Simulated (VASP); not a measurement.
# Li2PdC2 (P-3m1) in VASP: single point with PBE

Aim: the single point of Li2PdC2 with PBE.

All numbers are computed with VASP 6.6.1; they aren't measurements. Logs are shortened: lines on timing, memory, paths and dates and some standing lists are left out, and cuts for length are marked.

## 1. The cell of the first run

Symmetry: P-3m1, No. 164, trigonal system. The conventional cell has a = 3.826 Å, b = 3.826 Å, c = 5.265 Å, α = 90.00°, β = 90.00°, γ = 120.00°. Li (site symmetry 3m) has 6 C at 2.25 to 2.79 Å and 3 Pd at 2.70 Å and 3 Li at 3.08 Å within 3.1 Å. Within 2.8 Å of Pd (site symmetry -3m) lie 2 C at 2.00 Å and 6 Li at 2.70 Å. C (site symmetry 3m) has 1 C at 1.27 Å within 1.7 Å.

## 2. Single point, PBE

Contents of INCAR:

```
ALGO = Normal ; EDIFF = 1E-6
ENCUT = 880 ; GGA = PE
GGA_COMPAT = False ; ISIF = 2
ISMEAR = -1 ; LASPH = True
LCHARG = False ; LREAL = False
LWAVE = False ; NBANDS = 24
NELM = 120 ; PREC = Accurate
SIGMA = 0.15
```

Contents of KPOINTS:

```
k-points
0
Gamma
  12 12 8
```

Contents of POSCAR:

```
Li2PdC2
1.0
    3.8255568206      0.0000000000      0.0000000000
   -1.9127784103      3.3130293902      0.0000000000
    0.0000000000      0.0000000000      5.2647595334
Li Pd C
2 1 2
Direct
    0.6666666667      0.3333333333      0.7042364245
    0.3333333333      0.6666666667      0.2957635755
    0.0000000000      0.0000000000      0.0000000000
    0.0000000000      0.0000000000      0.6201413926
    0.0000000000      0.0000000000      0.3798586074
```

Potentials or basis: VASP PAW PBE potentials, release 64 (Li_sv, Pd_sv_GW, C).

Command:

```console
cat potpaw_PBE.64/Li_sv/POTCAR potpaw_PBE.64/Pd_sv_GW/POTCAR potpaw_PBE.64/C/POTCAR > POTCAR
mpirun -np 1 vasp_std > vasp.out
```

OUTCAR:

```text
EDIFF = 1E-6
   ENCUT = 880
   GGA = PE
   ISIF = 2
   ISMEAR = -1
   LASPH = True
   LREAL = False
   NELM = 120
   PREC = Accurate

 ion  position               nearest neighbor table
   1  0.667  0.333  0.704-   4 2.25   4 2.25   4 2.25
   2  0.333  0.667  0.296-   5 2.25   5 2.25   5 2.25
   3  0.000  0.000  0.000-   4 2.00   5 2.00
   4  0.000  0.000  0.620-   5 1.27   3 2.00   1 2.25   1 2.25   1 2.25
   5  0.000  0.000  0.380-   4 1.27   3 2.00   2 2.25   2 2.25   2 2.25

  LATTYP: Found a hexagonal cell.
 ALAT       =     3.8255568206
 C/A-ratio  =     1.3762073811

  Lattice vectors:

 A1 = (   3.8255568206,   0.0000000000,   0.0000000000)
 A2 = (  -1.9127784103,   3.3130293902,   0.0000000000)
 A3 = (   0.0000000000,   0.0000000000,   5.2647595334)

Analysis of symmetry for initial positions (statically):
=====================================================================
 Subroutine PRICEL returns:
 Original cell was already a primitive cell.

 Routine SETGRP: Setting up the symmetry group for a
 hexagonal supercell.

 Subroutine GETGRP returns: Found 12 space group operations
 (whereof 12 operations were pure point group operations)
 out of a pool of 24 trial point group operations.

The static configuration has the point symmetry D_3d.

Analysis of symmetry for dynamics (positions and initial velocities):
=====================================================================
 Subroutine PRICEL returns:
 Original cell was already a primitive cell.

 Routine SETGRP: Setting up the symmetry group for a
 hexagonal supercell.

 Subroutine GETGRP returns: Found 12 space group operations
 (whereof 12 operations were pure point group operations)
 out of a pool of 24 trial point group operations.

The dynamic configuration has the point symmetry D_3d.

 Subroutine INISYM returns: Found 12 space group operations
 (whereof 12 operations are pure point group operations),
 and found     1 'primitive' translations

----------------------------------------------------------------------------------------

                                     Primitive cell

  volume of cell :      66.7265

  direct lattice vectors                    reciprocal lattice vectors
[... 84 lines left out ...]
   PREC   = accura    normal or accurate (medium, high low for compatibility)
   ISTART =      0    job   : 0-new  1-cont  2-samecut
   ICHARG =      2    charge: 1-file 2-atom 10-const
   ISPIN  =      1    spin polarized calculation?
   LNONCOLLINEAR =      F non collinear calculations
   LSORBIT =      F    spin-orbit coupling
   LASPH  =      T    aspherical Exc in radial PAW
   ENCUT  =  880.0 eV  64.68 Ry    8.04 a.u.   9.25  9.25 12.73*2*pi/ulx,y,z
   NELM   =    120;   NELMIN=  2; NELMDL= -5     # of ELM steps
   EDIFF  = 0.1E-05   stopping-criterion for ELM
   LREAL  =      F    real-space projection
   EDIFFG = 0.1E-04   stopping-criterion for IOM
   NSW    =      0    number of steps for IOM
   IBRION =     -1    ionic relax: 0-MD 1-quasi-New 2-CG
   NFREE  =      0    steps in history (QN), initial steepest desc. (CG)
   ISIF   =      2    stress and relaxation
   ISYM   =      2    0-nonsym 1-usesym 2-fastsym
   POTIM  = 0.5000    time-step for ionic-motion
   TEBEG  =    0.0;   TEEND  =   0.0 temperature during run
   PSTRESS=    0.0 pullay stress
   NELECT =      32.0000    total number of electrons
   NUPDOWN=      -1.0000    fix difference up-down
   EMIN   =  10.00;   EMAX   =-10.00  energy-range for DOS
   EFERMI =   0.00;   METHOD = LEGACY
   ISMEAR =    -1;   SIGMA  =   0.15  broadening in eV -4-tet -1-fermi 0-gaus
   EFERMI_NEDOS =   21; number of points for ismear=-14 and -15
   IALGO  =     38    algorithm
   IMIX   =      4    mixing-type and parameters
     AMIX     =   0.40;   BMIX     =  1.00
     AMIX_MAG =   1.60;   BMIX_MAG =  1.00
  volume/ion in A,a.u.               =      13.35        90.06
  Fermi-wavevector in a.u.,A,eV,Ry     =   1.281421  2.421535 22.341324  1.642041
  Thomas-Fermi vector in A             =   2.413792
   LORBIT       =      0    0 simple, 1 ext, 2 COOP (PROOUT), +10 PAW based schemes
   GGA     = PE    functional components
   LHFCALC =     F    Hartree Fock is set to
   AEXX    =    0.0000 exact exchange contribution
   IVDW    =     0    specifies the selected vdW correction
   LEPSILON=     F    determine dielectric tensor
   LRPA    =     F    only Hartree local field effects (RPA)
 non-spin polarized calculation
  energy-cutoff  :      880.00
  volume of cell :       66.73
 maximum number of plane-waves:      3976
 NGX is ok and might be reduce to    40

 number of electron      32.0000001 magnetization

 Free energy of the ion-electron system (eV)
  ---------------------------------------------------
  ext. energy  EPLUGINS =         0.00000000
  ---------------------------------------------------
  free energy    TOTEN  =       -26.51982576 eV

  energy without entropy =      -26.49595523  energy(sigma->0) =      -26.50789050

 E-fermi :   3.0317     XC(G=0):  -9.5010

 val. band max:        2.7630636120   @ k =   0.5000   0.0000   0.5000
 cond. band min:       3.0762981517   @ k =   0.4167   0.0833   0.5000
 fundamental gap:      0.3132345396
 Fermi energy:         3.0317101792

 k-point     1 :       0.0000    0.0000    0.0000
  band No.  band energies     occupation
      1     -80.9527      2.00000
      2     -47.0610      2.00000
      3     -46.5077      2.00000
      4     -46.5077      2.00000
      5     -42.6198      2.00000
      6     -42.6097      2.00000
[... 637 lines left out ...]
     23      11.6640      0.00000
     24      13.3092      0.00000

 [... further k-points ...]
[... 5 lines left out ...]
  --------------------------------------------------------------------------------------
  -------------------------------------------------------------------------------------
  Total       -0.0485631     -0.0485631      0.0254545      0.0000000     -0.0000000      0.0000000
  in kB       -1.1660539     -1.1660539      0.6111916      0.0000000     -0.0000000      0.0000000
  external PRESSURE =      -0.5736387 kB  Pullay stress =       0.0000000 kB

 VOLUME and BASIS-vectors are now :
 -----------------------------------------------------------------------------
  energy-cutoff  :      880.00
  volume of cell :       66.73
      direct lattice vectors                 reciprocal lattice vectors
     3.825556821  0.000000000  0.000000000     0.261399855  0.150919277  0.000000000
    -1.912778410  3.313029390  0.000000000     0.000000000  0.301838554  0.000000000
     0.000000000  0.000000000  5.264759533     0.000000000  0.000000000  0.189942198

 POSITION                                       TOTAL-FORCE (eV/Angst)
 -----------------------------------------------------------------------------------
      1.91278      1.10434      3.70764        -0.000000      0.000000      0.001184
     -0.00000      2.20869      1.55712         0.000000     -0.000000     -0.001184
      0.00000      0.00000      0.00000        -0.000000      0.000000      0.000000
      0.00000      0.00000      3.26490        -0.000000      0.000000      0.083551
      0.00000      0.00000      1.99986        -0.000000     -0.000000     -0.083551
 -----------------------------------------------------------------------------------
    total drift:                               -0.000000     -0.000000      0.000000

  FREE ENERGIE OF THE ION-ELECTRON SYSTEM (eV)
  ---------------------------------------------------
  free  energy   TOTEN  =       -26.5198257623 eV

  energy  without entropy=      -26.4959552283  energy(sigma->0) =      -26.50789050
```

OSZICAR:

```text
N       E                     dE             d eps       ncg     rms          rms(c)
DAV:   1     0.489880195317E+03    0.48988E+03   -0.20394E+04  6288   0.211E+03
DAV:   2     0.370205535812E+02   -0.45286E+03   -0.41904E+03  6624   0.688E+02
DAV:   3    -0.266690875735E+02   -0.63690E+02   -0.59810E+02  9504   0.198E+02
DAV:   4    -0.345116270403E+02   -0.78425E+01   -0.77476E+01 11104   0.683E+01
DAV:   5    -0.350390082974E+02   -0.52738E+00   -0.52484E+00  8808   0.141E+01    0.373E+01
DAV:   6    -0.347163839239E+02    0.32262E+00   -0.88742E+01 10072   0.143E+02    0.313E+01
DAV:   7    -0.272252463780E+02    0.74911E+01   -0.20111E+01 10120   0.805E+01    0.237E+01
DAV:   8    -0.270606100396E+02    0.16464E+00   -0.75202E+00 11112   0.512E+01    0.607E+00
DAV:   9    -0.265598376500E+02    0.50077E+00   -0.24552E+00 10416   0.283E+01    0.175E+00
DAV:  10    -0.265299508031E+02    0.29887E-01   -0.13056E-01 10112   0.507E+00    0.133E+00
DAV:  11    -0.265198681062E+02    0.10083E-01   -0.19941E-02 10976   0.172E+00    0.463E-01
DAV:  12    -0.265197827699E+02    0.85336E-04   -0.45526E-03 11224   0.766E-01    0.270E-01
DAV:  13    -0.265198245403E+02   -0.41770E-04   -0.34721E-04  9864   0.176E-01    0.441E-02
DAV:  14    -0.265198278030E+02   -0.32627E-05   -0.16853E-05 10408   0.559E-02    0.262E-02
DAV:  15    -0.265198277841E+02    0.18937E-07   -0.22707E-05  9328   0.885E-02    0.173E-02
DAV:  16    -0.265198259634E+02    0.18207E-05   -0.25955E-06  7192   0.323E-02    0.927E-03
DAV:  17    -0.265198257623E+02    0.20110E-06   -0.14466E-06  6120   0.154E-02
   1 F= -.26519826E+02 E0= -.26507890E+02  d E =-.238705E-01
```

Run time: 8.7 min. Hardware: 1 thread of Intel Xeon Platinum 8259CL at 2.50GHz (Skylake/Cascade Lake), shared host; peak memory 0.67 GiB.

Results:

```yaml
Free_energy: -26.5198 eV
Pressure: -0.1 GPa
Largest_force: 0.084 eV/Å
Band_gap_on_the_k_mesh: 0.01 eV (least direct gap 0.41 eV)
```

Forces on the atoms (eV/Å):
```
Li   0.000  0.000  0.001
Li   0.000  0.000 -0.001
Pd   0.000  0.000  0.000
C    0.000  0.000  0.084
C    0.000  0.000 -0.084
```

Stress tensor (GPa, compression positive):
```
-0.12  0.00  0.00
 0.00 -0.12  0.00
 0.00  0.00  0.06
```

Caveat: the smearing spreads over this small gap. A k mesh can miss the band edges.

The gap in the log of VASP goes by the Fermi energy; the results here count the filled bands.